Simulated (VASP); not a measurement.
# BN (F-43m) in VASP: further runs, part 2 of 3

VASP 6.6.1. The steps go on from the part before.

### 3 Elastic constants, PBEsol

This run uses another cell than the first one, of 5.81 Å³/atom, 1.015 times its volume.

INCAR reads:

```
PREC = Accurate
ENCUT = 600
EDIFF = 1E-8
ISMEAR = 0
SIGMA = 0.01
LREAL = False
LASPH = True
NELM = 60
ALGO = Normal
ISIF = 3
LWAVE = False
LCHARG = False
GGA = PS
NBANDS = 11
IBRION = 6
NFREE = 2
POTIM = 0.015
NSW = 1
```

KPOINTS reads:

```
Automatic mesh
0
Gamma
  12 12 12
```

POSCAR reads:

```
BN
1.0
    0.0000000000      1.7982306997      1.7982306997
    1.7982306997      0.0000000000      1.7982306997
    1.7982306997      1.7982306997      0.0000000000
B N
1 1
Direct
    0.0000000000      0.0000000000      0.0000000000
    0.7500000000      0.7500000000      0.7500000000
```

Potentials or basis: VASP PAW PBE potentials, release 64 (B, N).

Run with:

```sh
$ cat potpaw_PBE.64/B/POTCAR potpaw_PBE.64/N/POTCAR > POTCAR
$ mpirun -np 1 vasp_std > vasp.out
```

Run time: 4.2 min. Hardware: 1 thread of Intel Xeon 6975P-C, shared host; peak memory 0.24 GiB.

The run converged. Its results:

- Elastic constants C11, C12, C44: 808, 195, 466 GPa
- Voigt bulk modulus: 399 GPa
- Highest phonon frequency at Γ, LO-TO splitting left out: 1060 cm⁻¹

Phonon frequencies in cm⁻¹ (negative: imaginary):
```csv
q point,frequencies
"(0.000, 0.000, 0.000)",0 0 0 1060 1060 1060
```

Elastic tensor in Voigt notation (GPa, in the Cartesian axes of the cell as first typed):
```
808 195 195   0   0   0
195 808 195   0   0   0
195 195 808   0   0   0
  0   0   0 466   0   0
  0   0   0   0 466   0
  0   0   0   0   0 466
```

Clamped-ion elastic tensor (GPa):
```
808 195 195   0   0   0
195 808 195   0   0   0
195 195 808   0   0   0
  0   0   0 471   0   0
  0   0   0   0 471   0
  0   0   0   0   0 471
```

Pressure term: the cell is under a pressure of 3.4 GPa, the mean of the first three numbers on OUTCAR's first "in kB" line. VASP's IBRION = 6 tables leave the pressure out of the nine constants of the upper-left block (C11, C12, …, C33). This is a convention, and it matters only for a stressed cell: the moduli and the test of stability need the slopes of stress against strain, which include it. So 3.4 GPa was added to those nine, and the others, such as C44, are unchanged. That makes C11 808 GPa in place of 805, and the Voigt bulk modulus 399 GPa in place of 396.

Caveat: the cell is under stress, which shifts elastic constants; the PAW data sets were made with another functional, which shifts forces and pressure a little.

### 4 Vibrations by perturbation theory, PBEsol

This run uses another cell than the first one, of 5.80 Å³/atom, 1.012 times its volume.

INCAR reads:

```
SYSTEM = BN
ALGO = Normal
EDIFF = 1E-8
ENCUT = 520
GGA = PS
IBRION = 8
ISIF = 2
ISMEAR = 0
LASPH = .TRUE.
LCHARG = .FALSE.
LEPSILON = .TRUE.
LREAL = .FALSE.
LWAVE = .FALSE.
NELM = 100
NSW = 1
PREC = Accurate
SIGMA = 0.01
```

KPOINTS reads:

```
k-points
0
G
  12 12 12
  0 0 0
```

POSCAR reads:

```
BN
1.0
    0.0000000000      1.7967293869      1.7967293869
    1.7967293869      0.0000000000      1.7967293869
    1.7967293869      1.7967293869      0.0000000000
B N
1 1
Direct
    0.0000000000      0.0000000000      0.0000000000
    0.7500000000      0.7500000000      0.7500000000
```

Potentials or basis: VASP PAW PBE potentials, release 64 (B, N).

Run with:

```sh
$ cat potpaw_PBE.64/B/POTCAR potpaw_PBE.64/N/POTCAR > POTCAR
$ mpirun -np 1 vasp_std > vasp.out
```

OUTCAR:

```text
SYSTEM = BN
   EDIFF = 1E-8
   ENCUT = 520
   GGA = PS
   IBRION = 8
   ISIF = 2
   ISMEAR = 0
   LASPH = .TRUE.
   LEPSILON = .TRUE.
   LREAL = .FALSE.
   NELM = 100
   NSW = 1
   PREC = Accurate

 ion  position               nearest neighbor table
   1  0.000  0.000  0.000-   2 1.56   2 1.56   2 1.56   2 1.56
   2  0.750  0.750  0.750-   1 1.56   1 1.56   1 1.56   1 1.56

  LATTYP: Found a face centered cubic cell.
 ALAT       =     3.5934587738

  Lattice vectors:

 A1 = (   0.0000000000,   1.7967293869,   1.7967293869)
 A2 = (   1.7967293869,   0.0000000000,   1.7967293869)
 A3 = (   1.7967293869,   1.7967293869,   0.0000000000)

Analysis of symmetry for initial positions (statically):
=====================================================================
 Subroutine PRICEL returns:
 Original cell was already a primitive cell.

 Routine SETGRP: Setting up the symmetry group for a
 face centered cubic supercell.

 Subroutine GETGRP returns: Found 24 space group operations
 (whereof 24 operations were pure point group operations)
 out of a pool of 48 trial point group operations.

The static configuration has the point symmetry T_d .

Analysis of symmetry for dynamics (positions and initial velocities):
=====================================================================
 Subroutine PRICEL returns:
 Original cell was already a primitive cell.

 Routine SETGRP: Setting up the symmetry group for a
 face centered cubic supercell.
[... 522 lines left out ...]

 PIEZOELECTRIC TENSOR (including local field effects)  for field in x, y, z        (C/m^2)
          XX          YY          ZZ          XY          YZ          ZX
  --------------------------------------------------------------------------------
  x    -0.00000     0.00000     0.00000     0.00000     1.03085     0.00000
  y     0.00000     0.00000     0.00000     0.00000     0.00000     1.03085
  z     0.00000     0.00000    -0.00000     1.03085     0.00000     0.00000

 BORN EFFECTIVE CHARGES (including local field effects) (in |e|, cummulative output)
 ---------------------------------------------------------------------------------
 ion    1
    1     1.89424     0.00000    -0.00000
    2     0.00000     1.89424    -0.00000
    3     0.00000     0.00000     1.89424
 ion    2
    1    -1.89424    -0.00000     0.00000
    2    -0.00000    -1.89424     0.00000
    3    -0.00000    -0.00000    -1.89424

 INTERNAL STRAIN TENSOR FOR ION    2 for displacements in x,y,z  (eV/Angst):
          X           Y           Z          XY          YZ          ZX
  --------------------------------------------------------------------------------
  x    -0.00000     0.00000     0.00000     0.00000     3.09771     0.00000
  y    -0.00000    -0.00000    -0.00000     0.00000     0.00000     3.09771
  z    -0.00000     0.00000    -0.00000     3.09771     0.00000     0.00000

 SECOND DERIVATIVES (NOT SYMMETRIZED)
 ------------------------------------
               1X          1Y          1Z          2X          2Y          2Z
  1X   -25.346841    0.000000    0.000000   25.346841    0.000000    0.000000
  1Y     0.000000  -25.346841    0.000000    0.000000   25.346841    0.000000
  1Z     0.000000    0.000000  -25.346841    0.000000    0.000000   25.346841
  2X    25.342799    0.000000    0.000000  -25.342799    0.000000    0.000000
  2Y     0.000000   25.342799    0.000000    0.000000  -25.342799    0.000000
  2Z     0.000000    0.000000   25.342799    0.000000    0.000000  -25.342799

 Eigenvectors and eigenvalues of the dynamical matrix
 ----------------------------------------------------

   1 f  =   31.865151 THz   200.214650 2PiTHz 1062.907031 cm-1   131.783617 meV
             X         Y         Z           dx          dy          dz
      0.000000  0.000000  0.000000    -0.751214    0.000000    0.000000
      2.695094  2.695094  2.695094     0.660059    0.000000    0.000000
[... 21 lines left out ...]
   6 f/i=    0.001260 THz     0.007918 2PiTHz    0.042033 cm-1     0.005211 meV
             X         Y         Z           dx          dy          dz
      0.000000  0.000000  0.000000     0.000000    0.000000   -0.660059
      2.695094  2.695094  2.695094     0.000000    0.000000   -0.751214

--------------------------------------------------------------------------------------------------------

 MACROSCOPIC STATIC DIELECTRIC TENSOR IONIC CONTRIBUTION
 ------------------------------------------------------
           2.208348    -0.000000     0.000000
          -0.000000     2.208348    -0.000000
           0.000000    -0.000000     2.208348
 ------------------------------------------------------

 ELASTIC MODULI CONTR FROM IONIC RELAXATION (kBar)
 Direction    XX          YY          ZZ          XY          YZ          ZX
 --------------------------------------------------------------------------------
 XX          -0.0000     -0.0000      0.0000     -0.0000     -0.0000     -0.0000
 YY          -0.0000     -0.0000      0.0000      0.0000     -0.0000     -0.0000
 ZZ           0.0000      0.0000     -0.0000     -0.0000      0.0000      0.0000
 XY          -0.0000      0.0000     -0.0000    -49.5814     -0.0000      0.0000
 YZ          -0.0000     -0.0000      0.0000     -0.0000    -49.5814      0.0000
 ZX          -0.0000     -0.0000      0.0000      0.0000      0.0000    -49.5814
 --------------------------------------------------------------------------------

 PIEZOELECTRIC TENSOR IONIC CONTR  for field in x, y, z        (C/m^2)
          XX          YY          ZZ          XY          YZ          ZX
  --------------------------------------------------------------------------------
  x    -0.00000    -0.00000     0.00000    -0.00000    -0.31136     0.00000
  y    -0.00000    -0.00000     0.00000     0.00000     0.00000    -0.31136
  z    -0.00000     0.00000    -0.00000    -0.31136    -0.00000     0.00000
```

stdout:

```text
POSCAR found type information on POSCAR B N
 POSCAR found :  2 types and       2 ions
 scaLAPACK will be used
 -----------------------------------------------------------------------------
|                                                                             |
|                                                                             |
[... 39 lines left out ...]
 first order change of Fermi-energy  -0.55826E-05
 force on displaced ion       1 direction 1 : -25.347   0.000   0.000
 Born effective charge ion    1 direction 1 :   1.894   0.000   0.000
 Linear response progress:
 first order change of Fermi-energy   0.26995E-03
 force on displaced ion       2 direction 1 : -25.343  -0.000  -0.000
 Born effective charge ion    2 direction 1 :  -1.894   0.000   0.000
 Born effective charges drift removed
 Linear response finished
```

It took 4.7 min on 1 thread of AMD EPYC 7R13, shared host; peak memory 0.19 GiB.

What came out:

```
Electronic dielectric tensor (diagonal)                 : 4.62
Born charges (mean of the diagonal)                     : B +1.89; N -1.89 e
Highest phonon frequency at Γ, LO-TO splitting left out : 1063 cm⁻¹
```

Phonon frequencies in cm⁻¹ (negative: imaginary):
```tsv
q point	frequencies
(0.000, 0.000, 0.000)	0 0 0 1063 1063 1063
```

Electronic dielectric tensor:
```
4.62 0.00 0.00
0.00 4.62 0.00
0.00 0.00 4.62
```

Born effective charge tensors (e):
atom 1, B
```
1.89 0.00 0.00
0.00 1.89 0.00
0.00 0.00 1.89
```
atom 2, N
```
-1.89  0.00  0.00
 0.00 -1.89  0.00
 0.00  0.00 -1.89
```

Caveat: the cell wasn't relaxed at this level first, which shifts response properties; the PAW data sets were made with another functional, which shifts forces and pressure a little.

(Continued in part 3 of 3.)
